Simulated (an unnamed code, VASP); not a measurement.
Al4P4CO in VASP and in the unnamed code

File INCAR:

```
SYSTEM = Al4P4CO
PREC = Accurate
ENCUT = 520
EDIFF = 1E-6
ISMEAR = 0
SIGMA = 0.05
LREAL = .False.
LASPH = .True.
NELM = 120
ALGO = Normal
ISIF = 2
LWAVE = .False.
LCHARG = .False.
LDIPOL = .True.
IDIPOL = 3
DIPOL = 0.5 0.5 0.226
GGA = PE
IVDW = 12
NBANDS = 32
GGA_COMPAT = .False.
NELMDL = -8
```

Contents of KPOINTS:

```
Automatic mesh
0
Gamma
  6 6 1
  0 0 0
```

POSCAR

```
Al4P4CO
1.0
    7.8537136616     -0.0000000001      0.0000000000
   -3.9268568308      6.8015155450      0.0000000000
    0.0000000000      0.0000000000     18.0017745678
Al P C O
4 4 1 1
Direct
    0.1666666667      0.3333333333      0.2222003161
    0.1666666667      0.8333333333      0.2222003161
    0.6666666667      0.3333333333      0.2222003161
    0.6666666667      0.8333333333      0.2222003161
    0.3333333333      0.1666666667      0.2222988935
    0.3333333333      0.6666666667      0.2222988935
    0.8333333333      0.1666666667      0.2222988935
    0.8333333333      0.6666666667      0.2222988935
    0.5000000000      0.0000000000      0.2105347995
    0.5000000000      0.0000000000      0.2749728912
```

Input for the unnamed code:

```yaml
crystal:
  lattice:
    - [7.8537136616, -1.0e-10, 0.0]
    - [-3.9268568308, 6.801515545, 0.0]
    - [0.0, 0.0, 18.0017745678]
  atoms:
    - { symbol: Al, position: [0.1666666667, 0.3333333333, 0.2222003161] }
    - { symbol: Al, position: [0.1666666667, 0.8333333333, 0.2222003161] }
    - { symbol: Al, position: [0.6666666667, 0.3333333333, 0.2222003161] }
    - { symbol: Al, position: [0.6666666667, 0.8333333333, 0.2222003161] }
    - { symbol: P, position: [0.3333333333, 0.1666666667, 0.2222988935] }
    - { symbol: P, position: [0.3333333333, 0.6666666667, 0.2222988935] }
    - { symbol: P, position: [0.8333333333, 0.1666666667, 0.2222988935] }
    - { symbol: P, position: [0.8333333333, 0.6666666667, 0.2222988935] }
    - { symbol: C, position: [0.5, 0.0, 0.2105347995] }
    - { symbol: O, position: [0.5, 0.0, 0.2749728912] }
basis:
  ecutwfc: 420
kpoints:
  mp_grid: { grid: [6, 6, 1] }
hamiltonian:
  xc: pbe
  dispersion: d3bj
scf:
  occupations: { method: gaussian, width: 0.05 }
output:
  forces: true
  eigenvalues: true
efield:
  axis: 3
  dipole_correction: true
  ramp_width: 0.04
```

Alike in both runs: task single point; functional PBE; dispersion D3(BJ); k mesh 6 × 6 × 1; occupations gaussian, width 0.05 eV; no spin polarisation.

|  | VASP | unnamed code |
| --- | --- | --- |
| version | VASP 6.6.1 | unnamed code |
| potentials or method | VASP PAW PBE potentials, release 64 (Al, P, C, O), cutoff 520 eV | scalar-relativistic, plane waves, PAW |
| valence electrons in the cell | 42 | 42 |

VASP gave:

```
gap on the k mesh at the Fermi level (eV) : 1.13
least direct gap on the mesh (eV)         : 1.13
rms of the force components (eV/Å)        : 1.958
```

What did the unnamed code give for the same quantities?

gap on the k mesh at the Fermi level (eV): 1.14; least direct gap on the mesh (eV): 1.14; rms of the force components (eV/Å): 1.764.

Atom by atom the forces differ by 0.218 eV/Å (rms over components).

Noted on VASP's run: the standard files for N, O and F lose accuracy on very short bonds.

How long it took:

|  | VASP | unnamed code |
| --- | --- | --- |
| wall time | not given | 27 s |
| run on | 1 core | 1 thread |
| processor | Intel Xeon 6975P-C (Granite Rapids) | Arm Neoverse V1 |
| launch command | `mpirun -np 1 vasp_std > vasp.out` | `dft run input.yaml --threads 1 --pin off --max-ram 3072MiB --backend cpu --events-out ev --progress --plain --runs-dir out` |

Each time is that of a single run on a host shared with other jobs, which can slow it. A run may also have computed things that aren't shown. The unnamed code was a development build.
